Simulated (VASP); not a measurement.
In2Au, 3 atoms in the cell. The structure is cubic, space group Fm-3m (No. 225). The conventional cell has a = 6.502 Å, b = 6.502 Å, c = 6.502 Å, α = 90.00°, β = 90.00°, γ = 90.00°. Within 3.7 Å of In (site symmetry -43m) lie 4 Au at 2.82 Å and 6 In at 3.25 Å. Within 3.7 Å of Au (site symmetry m-3m) lie 8 In at 2.82 Å. 

* Program: VASP 6.6.1
* Task: single point
* Functional: PBEsol
* Potentials or basis: VASP PAW PBE potentials, release 64 (In_d, Au)
* Cutoff: 500 eV
* k mesh: 10 × 10 × 10
* Occupations: methfessel-paxton, width 0.1 eV
* Spin: no spin polarisation
* Dipole correction: no
* Further INCAR settings: ALGO = Normal; EDIFF = 1e-06; NBANDS = 26

Potentials or basis: VASP PAW PBE potentials, release 64 (In_d, Au).

Command:

```bash
$ cat potpaw_PBE.64/In_d/POTCAR potpaw_PBE.64/Au/POTCAR > POTCAR
$ mpirun -np 1 vasp_std > vasp.out
```

Hardware: 1 thread of Intel Xeon 8481C, on a shared host.

Question: How long does it take, and how much memory?

Answer: Wall time 80 s on 1 thread of Intel Xeon 8481C (shared host), peak memory 0.25 GiB. Counts: scf iterations 13, k points 47.
